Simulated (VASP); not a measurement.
# B (Fm-3m) in VASP: relaxation of cell and atoms with PBEsol

Aim: the relaxation of cell and atoms of B with PBEsol.

Program: VASP 6.6.1. These are calculated values, not measurements. Logs are shortened: lines on timing, memory, paths and dates and some standing lists are left out, and cuts for length are marked.

## Step 1: The cell of the first run

Symmetry: Fm-3m, No. 225, cubic system. Conventional cell: a = 2.962 Å, b = 2.962 Å, c = 2.962 Å, α = 90.00°, β = 90.00°, γ = 90.00°. B (site symmetry m-3m) has 12 B at 2.09 Å within 2.8 Å.

This isn't the form of B at room conditions, which is rhombohedral.

## Step 2: Relaxation of cell and atoms, PBEsol

INCAR reads:

```
SYSTEM = B
  ALGO = Normal
  EDIFF = 1E-7
  EDIFFG = -0.005
  ENCUT = 500
  GGA = PS
  GGA_COMPAT = .False.
  IBRION = 2
  ISIF = 3
  ISMEAR = -1
  LASPH = .True.
  LCHARG = .False.
  LREAL = .False.
  LWAVE = .False.
  NELM = 120
  NELMIN = 4
  NSW = 60
  PREC = Accurate
  SIGMA = 0.1
```

KPOINTS reads:

```
k-points
0
Gamma
  23 23 23
  0 0 0
```

POSCAR reads:

```
B
1.0
    0.0000000000      1.4812480342      1.4812480342
    1.4812480342      0.0000000000      1.4812480342
    1.4812480342      1.4812480342      0.0000000000
B
1
Direct
    0.0000000000      0.0000000000      0.0000000000
```

Potentials or basis: VASP PAW PBE potentials, release 64 (B).

Command:

```sh
> cat potpaw_PBE.64/B/POTCAR > POTCAR
> mpirun -np 1 vasp_std > vasp.out
```

OUTCAR:

```text
SYSTEM = B
   EDIFF = 1E-7
   EDIFFG = -0.005
   ENCUT = 500
   GGA = PS
   IBRION = 2
   ISIF = 3
   ISMEAR = -1
   LASPH = .True.
   LREAL = .False.
   NELM = 120
   NELMIN = 4
   NSW = 60
   PREC = Accurate

 ion  position               nearest neighbor table
   1  0.000  0.000  0.000-

  LATTYP: Found a face centered cubic cell.
 ALAT       =     2.9624960684

  Lattice vectors:

 A1 = (   0.0000000000,   1.4812480342,   1.4812480342)
 A2 = (   1.4812480342,   0.0000000000,   1.4812480342)
 A3 = (   1.4812480342,   1.4812480342,   0.0000000000)

Analysis of symmetry for initial positions (statically):
=====================================================================
 Subroutine PRICEL returns:
 Original cell was already a primitive cell.

 Routine SETGRP: Setting up the symmetry group for a
 face centered cubic supercell.

 Subroutine GETGRP returns: Found 48 space group operations
 (whereof 48 operations were pure point group operations)
 out of a pool of 48 trial point group operations.

The static configuration has the point symmetry O_h .

Analysis of symmetry for dynamics (positions and initial velocities):
=====================================================================
 Subroutine PRICEL returns:
 Original cell was already a primitive cell.

 Routine SETGRP: Setting up the symmetry group for a
 face centered cubic supercell.

 Subroutine GETGRP returns: Found 48 space group operations
 (whereof 48 operations were pure point group operations)
 out of a pool of 48 trial point group operations.

The dynamic configuration has the point symmetry O_h .

 Subroutine INISYM returns: Found 48 space group operations
 (whereof 48 operations are pure point group operations),
 and found     1 'primitive' translations

----------------------------------------------------------------------------------------

                                     Primitive cell

  volume of cell :       6.5000

  direct lattice vectors                    reciprocal lattice vectors
     0.000000000  1.481248034  1.481248034    -0.337553191  0.337553191  0.337553191
     1.481248034  0.000000000  1.481248034     0.337553191 -0.337553191  0.337553191
     1.481248034  1.481248034  0.000000000     0.337553191  0.337553191 -0.337553191

  length of vectors
     2.094801059  2.094801059  2.094801059     0.584659276  0.584659276  0.584659276

  position of ions in fractional coordinates (direct lattice)
     0.000000000  0.000000000  0.000000000

  ion indices of the primitive-cell ions
   primitive index   ion index
                 1           1

----------------------------------------------------------------------------------------

 KPOINTS: k-points

Automatic generation of k-mesh.
 Grid dimensions read from file:
 generate k-points for:   23   23   23

 Generating k-lattice:

  Cartesian coordinates                     Fractional coordinates (reciprocal lattice)
    -0.014676226  0.014676226  0.014676226     0.043478261  0.000000000  0.000000000
     0.014676226 -0.014676226  0.014676226     0.000000000  0.043478261  0.000000000
     0.014676226  0.014676226 -0.014676226     0.000000000  0.000000000  0.043478261

  Length of vectors
     0.025419969  0.025419969  0.025419969

  Shift w.r.t. Gamma in fractional coordinates (k-lattice)
     0.000000000  0.000000000  0.000000000

 Subroutine IBZKPT returns following result:
 ===========================================

 Found    364 irreducible k-points:

 Following reciprocal coordinates:
            Coordinates               Weight
  0.000000  0.000000  0.000000      1.000000
  0.043478  0.000000  0.000000      8.000000
  0.086957  0.000000  0.000000      8.000000
  0.130435  0.000000  0.000000      8.000000
  0.173913  0.000000  0.000000      8.000000
  0.217391  0.000000  0.000000      8.000000
[... 16 lines left out ...]
  0.478261  0.043478  0.000000     24.000000
 -0.478261  0.043478  0.000000     24.000000
 [... further k-points ...]
   k-points           NKPTS =    364   k-points in BZ     NKDIM =    364   number of bands    NBANDS=      5
   number of dos      NEDOS =    301   number of ions     NIONS =      1
   total plane-waves  NPLWV =   4096
   dimension x,y,z NGX =    16 NGY =   16 NGZ =   16
   dimension x,y,z NGXF=    32 NGYF=   32 NGZF=   32
   ions per type =               1
   NGX,Y,Z   is equivalent  to a cutoff of  12.70, 12.70, 12.70 a.u.
   NGXF,Y,Z  is equivalent  to a cutoff of  25.40, 25.40, 25.40 a.u.
 SYSTEM =  B
   PREC   = accura    normal or accurate (medium, high low for compatibility)
   ISTART =      0    job   : 0-new  1-cont  2-samecut
   ICHARG =      2    charge: 1-file 2-atom 10-const
   ISPIN  =      1    spin polarized calculation?
   LNONCOLLINEAR =      F non collinear calculations
   LSORBIT =      F    spin-orbit coupling
   LASPH  =      T    aspherical Exc in radial PAW
   ENCUT  =  500.0 eV  36.75 Ry    6.06 a.u.   3.82  3.82  3.82*2*pi/ulx,y,z
   NELM   =    120;   NELMIN=  4; NELMDL= -5     # of ELM steps
   EDIFF  = 0.1E-06   stopping-criterion for ELM
   LREAL  =      F    real-space projection
   EDIFFG = -.5E-02   stopping-criterion for IOM
   NSW    =     60    number of steps for IOM
   IBRION =      2    ionic relax: 0-MD 1-quasi-New 2-CG
   NFREE  =      1    steps in history (QN), initial steepest desc. (CG)
   ISIF   =      3    stress and relaxation
   ISYM   =      2    0-nonsym 1-usesym 2-fastsym
   POTIM  = 0.5000    time-step for ionic-motion
   TEBEG  =    0.0;   TEEND  =   0.0 temperature during run
   PSTRESS=    0.0 pullay stress
   NELECT =       3.0000    total number of electrons
   NUPDOWN=      -1.0000    fix difference up-down
   EMIN   =  10.00;   EMAX   =-10.00  energy-range for DOS
   EFERMI =   0.00;   METHOD = LEGACY
   ISMEAR =    -1;   SIGMA  =   0.10  broadening in eV -4-tet -1-fermi 0-gaus
   EFERMI_NEDOS =   21; number of points for ismear=-14 and -15
   IALGO  =     38    algorithm
   IMIX   =      4    mixing-type and parameters
     AMIX     =   0.40;   BMIX     =  1.00
     AMIX_MAG =   1.60;   BMIX_MAG =  1.00
  volume/ion in A,a.u.               =       6.50        43.86
  Fermi-wavevector in a.u.,A,eV,Ry     =   1.265156  2.390798 21.777758  1.600620
  Thomas-Fermi vector in A             =   2.398424
   LORBIT       =      0    0 simple, 1 ext, 2 COOP (PROOUT), +10 PAW based schemes
   GGA     = PS    functional components
   LHFCALC =     F    Hartree Fock is set to
   AEXX    =    0.0000 exact exchange contribution
   IVDW    =     0    specifies the selected vdW correction
   LEPSILON=     F    determine dielectric tensor
   LRPA    =     F    only Hartree local field effects (RPA)
 conjugate gradient relaxation of ions
 non-spin polarized calculation
  energy-cutoff  :      500.00
  volume of cell :        6.50
 maximum number of plane-waves:       173
   NGX =  7   NGY =  7   NGZ =  7

--------------------------------------- Ionic step        1  -------------------------------------------

 number of electron       3.0000000 magnetization

 Free energy of the ion-electron system (eV)
  ---------------------------------------------------
  ext. energy  EPLUGINS =         0.00000000
  ---------------------------------------------------
  free energy    TOTEN  =        -5.70338663 eV

  energy without entropy =       -5.69647741  energy(sigma->0) =       -5.69993202

 E-fermi :   9.3761     XC(G=0): -12.6294

 val. band max:        9.3689218754   @ k =  -0.4348   0.3913   0.0435
 cond. band min:       9.3862069327   @ k =  -0.3478   0.4783   0.1739
 fundamental gap:      0.0172850573
 Fermi energy:         9.3760732997

 k-point     1 :       0.0000    0.0000    0.0000
  band No.  band energies     occupation
      1      -8.6698      2.00000
      2      24.0029      0.00000
      3      24.0029      0.00000
      4      24.0029      0.00000
      5      40.1099      0.00000

 k-point     2 :       0.0435    0.0000    0.0000
  band No.  band energies     occupation
      1      -8.5914      2.00000
      2      23.6350      0.00000
      3      23.9267      0.00000
      4      23.9267      0.00000
      5      39.1519      0.00000

 k-point     3 :       0.0870    0.0000    0.0000
  band No.  band energies     occupation
      1      -8.3560      2.00000
      2      22.5610      0.00000
      3      23.7131      0.00000
      4      23.7131      0.00000
      5      37.9094      0.00000
[... 225 lines left out ...]
 POSITION                                       TOTAL-FORCE (eV/Angst)
 -----------------------------------------------------------------------------------
      0.00000      0.00000      0.00000         0.000000     -0.000000      0.000000
 -----------------------------------------------------------------------------------
    total drift:                               -0.000000     -0.000000     -0.000000

  FREE ENERGIE OF THE ION-ELECTRON SYSTEM (eV)
  ---------------------------------------------------
  free  energy   TOTEN  =        -5.7509343806 eV

  energy  without entropy=       -5.7444883110  energy(sigma->0) =       -5.74771135

--------------------------------------- Ionic step        3  -------------------------------------------

 number of electron       3.0000000 magnetization

 Free energy of the ion-electron system (eV)
  ---------------------------------------------------
  ext. energy  EPLUGINS =         0.00000000
  ---------------------------------------------------
  free energy    TOTEN  =        -5.75918182 eV

  energy without entropy =       -5.75257913  energy(sigma->0) =       -5.75588047

 E-fermi :  10.6914     XC(G=0): -13.0760

 val. band max:       10.6908620974   @ k =   0.4783   0.4783   0.0000
 cond. band min:      10.7080414111   @ k =  -0.4783   0.4348   0.0000
 fundamental gap:      0.0171793136
 Fermi energy:        10.6914335798

 k-point     1 :       0.0000    0.0000    0.0000
  band No.  band energies     occupation
      1      -8.6330      2.00000
      2      26.8150      0.00000
      3      26.8150      0.00000
      4      26.8150      0.00000
      5      43.3398      0.00000

 k-point     2 :       0.0435    0.0000    0.0000
  band No.  band energies     occupation
      1      -8.5501      2.00000
      2      26.4003      0.00000
      3      26.7277      0.00000
      4      26.7277      0.00000
      5      42.2993      0.00000

 k-point     3 :       0.0870    0.0000    0.0000
  band No.  band energies     occupation
      1      -8.3015      2.00000
      2      25.1927      0.00000
      3      26.4839      0.00000
      4      26.4839      0.00000
      5      41.0068      0.00000
[... 190 lines left out ...]
 POSITION                                       TOTAL-FORCE (eV/Angst)
 -----------------------------------------------------------------------------------
      0.00000      0.00000      0.00000        -0.000000      0.000000     -0.000000
 -----------------------------------------------------------------------------------
    total drift:                               -0.000000     -0.000000      0.000000

  FREE ENERGIE OF THE ION-ELECTRON SYSTEM (eV)
  ---------------------------------------------------
  free  energy   TOTEN  =        -5.7591818173 eV

  energy  without entropy=       -5.7525791312  energy(sigma->0) =       -5.75588047

 reached required accuracy - stopping structural energy minimisation
```

Wall time 8.9 s (1 thread of Intel Xeon 8481C, shared host); peak memory 0.12 GiB.

What came out:

```
Free energy                           : -5.7592 eV
Relaxed volume                        : 5.83 Å³/atom
Relaxed cell                          : a = 2.020 Å, b = 2.020 Å, c = 2.020 Å, α = 60.00°, β = 60.00°, γ = 60.00°
Space group after relaxing (to 0.1 Å) : Fm-3m (No. 225)
Energy gained by relaxing             : 55.8 meV/atom
Ionic steps                           : 3
Pressure after relaxing               : 0.1 GPa
Band gap on the k mesh                : zero (an odd number of electrons rules out a gap without spin polarisation)
```

The path:
```
step  energy change (eV)  largest force (eV/Å)  pressure (GPa)  volume (Å³)
   1              0.0000                0.0000          -24.59         6.50
   2             -0.0475                0.0000           11.98         5.61
   3             -0.0558                0.0000            0.05         5.83
```

Final structure:
```
CELL_PARAMETERS angstrom
0.00000 1.42870 1.42870
1.42870 0.00000 1.42870
1.42870 1.42870 0.00000
ATOMIC_POSITIONS crystal
B 0.00000 0.00000 0.00000
```

Levels at points of the mesh, in eV from the Fermi level:
| k point | band 1 | band 2 | band 3 | band 4 | band 5 |
| --- | --- | --- | --- | --- | --- |
| (0.00, 0.00, 0.00) | -19.32 | 16.12 | 16.12 | 16.12 | 32.65 |

Caveat: the PAW data sets were made with another functional, which shifts forces and pressure a little; an odd number of electrons without spin polarisation forces a metal; a magnetic or distorted state may lie lower.
